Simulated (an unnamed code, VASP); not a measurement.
**Two plane-wave programs on MnSe6Cl8**

```
Cl Se Mn
1.0
     0.00000    5.77805    5.77805
     5.77805    0.00000    5.77805
     5.77805    5.77805    0.00000
Cl Se Mn
8 6 1
Direct
  0.25000 0.25000 0.25000
  0.75000 0.75000 0.75000
  0.77130 0.22870 0.22870
  0.22870 0.77130 0.22870
  0.22870 0.77130 0.77130
  0.77130 0.22870 0.77130
  0.22870 0.22870 0.77130
  0.77130 0.77130 0.22870
  0.50000 0.00000 0.00000
  0.50000 0.00000 0.50000
  0.00000 0.50000 0.50000
  0.00000 0.50000 0.00000
  0.50000 0.50000 0.00000
  0.00000 0.00000 0.50000
  0.00000 0.00000 0.00000
```

Alike in both runs: task single point; functional r2SCAN; k mesh 5 × 5 × 5; no spin polarisation.

|  | VASP | unnamed code |
| --- | --- | --- |
| version | VASP 6.6.1 | unnamed code |
| potentials or method | VASP PAW PBE potentials, release 64 (Cl, Se, Mn_pv) | PAW plane waves |
| plane-wave cutoff (eV) | 520 | 500 |
| occupations | fermi-dirac, width 0.1 eV | fermi-dirac |
| valence electrons in the cell | 105 | 167 |

```tsv
	VASP	unnamed code	unnamed code less VASP
pressure (GPa)	-4.3	-4.2	+0.09
rms of the force components (eV/Å)	0.360	0.363	+0.0029
```

VASP's potentials were made for PBE, not for r2SCAN. VASP's potentials hold 105 valence electrons a cell and the unnamed code's 167, so a difference there can come from the potentials and not from the codes. The unnamed code's warnings: xc potential rough in thin density.
